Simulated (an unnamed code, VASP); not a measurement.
Given: the input of a run of VASP 6.6.1 on Al2Cu.

INCAR

```
PREC     = Accurate       # precision mode
ENCUT    = 600            # plane-wave cutoff, eV
EDIFF    = 1E-6           # SCF threshold, eV
ISMEAR   = -1             # smearing method
SIGMA    = 0.05           # smearing width, eV
LREAL    = F              # projectors in reciprocal space
LASPH    = T              # aspherical terms in the spheres
NELM     = 100            # most SCF steps
ALGO     = Normal         # electronic algorithm
ISIF     = 3              # what is computed and relaxed
LWAVE    = F              # write WAVECAR
LCHARG   = F              # write CHGCAR
GGA      = PS             # functional
IVDW     = 12             # dispersion correction
IBRION   = 2              # ionic algorithm
NSW      = 60             # ionic steps
EDIFFG   = -0.01          # ionic threshold
```

KPOINTS

```
regular mesh
0
Gamma
  7 7 7
```

File POSCAR:

```
Al2Cu
1.0
   -3.0335000000      3.0335000000      2.4385000000
    3.0335000000     -3.0335000000      2.4385000000
    3.0335000000      3.0335000000     -2.4385000000
Cu Al
2 4
Direct
    0.2500000000      0.2500000000      0.0000000000
    0.7500000000      0.7500000000      0.0000000000
    0.3419000000      0.1581000000      0.5000000000
    0.8419000000      0.3419000000      0.1838000000
    0.6581000000      0.8419000000      0.5000000000
    0.1581000000      0.6581000000      0.8162000000
```

Potentials or basis: VASP PAW PBE potentials, release 64 (Cu, Al).

The run is started by

```sh
$ cat potpaw_PBE.64/Cu/POTCAR potpaw_PBE.64/Al/POTCAR > POTCAR
$ mpirun -np 1 vasp_std > vasp.out
```

Q: Translate it to the unnamed code. Potentials there: unnamed-code PAW.

A: As run (the cutoff follows the program's own potentials):

Contents of input.yaml:

```yaml
crystal:
  lattice:
    - [-3.0335, 3.0335, 2.4385]
    - [3.0335, -3.0335, 2.4385]
    - [3.0335, 3.0335, -2.4385]
  atoms:
    - { symbol: Cu, position: [0.25, 0.25, 0.0] }
    - { symbol: Cu, position: [0.75, 0.75, 0.0] }
    - { symbol: Al, position: [0.3419, 0.1581, 0.5] }
    - { symbol: Al, position: [0.8419, 0.3419, 0.1838] }
    - { symbol: Al, position: [0.6581, 0.8419, 0.5] }
    - { symbol: Al, position: [0.1581, 0.6581, 0.8162] }
hamiltonian:
  xc: pbesol
  pseudopotentials: { kind: paw }
  dispersion: d3bj
kpoints:
  mp_grid: { grid: [7, 7, 7] }
scf:
  occupations: { method: fermi_dirac, width: 0.05 }
output:
  forces: true
  stress: true
  eigenvalues: true
relax:
  f_tol: 0.01
  max_steps: 40
  cell: { stress_tol: 0.05 }
```

Potentials or basis: unnamed-code PAW.

Command:

```sh
$ dft run input.yaml --threads 2 --pin off --max-ram 5632MiB --backend cpu --events-out ev --progress --plain --runs-dir out
```

Both were run:

|  | VASP | unnamed code | unnamed code less VASP |
| --- | --- | --- | --- |
| gap on the k mesh at the Fermi level, each at its own relaxed structure (eV) | none | none | - |
| relaxed volume (Å³/atom) | 13.94 | 13.91 | -0.029 |
| relaxed length of the cell vector where the two differ most in proportion (Å) | 4.819 | 4.815 | -0.0034 |

VASP's potentials were made for PBE, not for PBEsol. A gap of «none» marks a metal or a gap that the smearing closes. VASP's potentials hold 34 valence electrons a cell and the unnamed code's 50, so a difference there can come from the potentials and not from the codes.

Noted on the unnamed code's run: the plane-wave basis is chosen anew once the cell has moved, so the energies of steps on either side of that aren't comparable.

Cost of the runs:

- unnamed code: 17 s of wall time on 2 threads of an Arm Neoverse V2, started by `dft run input.yaml --threads 2 --pin off --max-ram 5632MiB --backend cpu --events-out ev --progress --plain --runs-dir out`.

Each run was timed once on a shared host, so it is rough. The unnamed code's time covers its whole relaxation, of 5 steps. The unnamed code was a development build. These times show the scale of the cost.
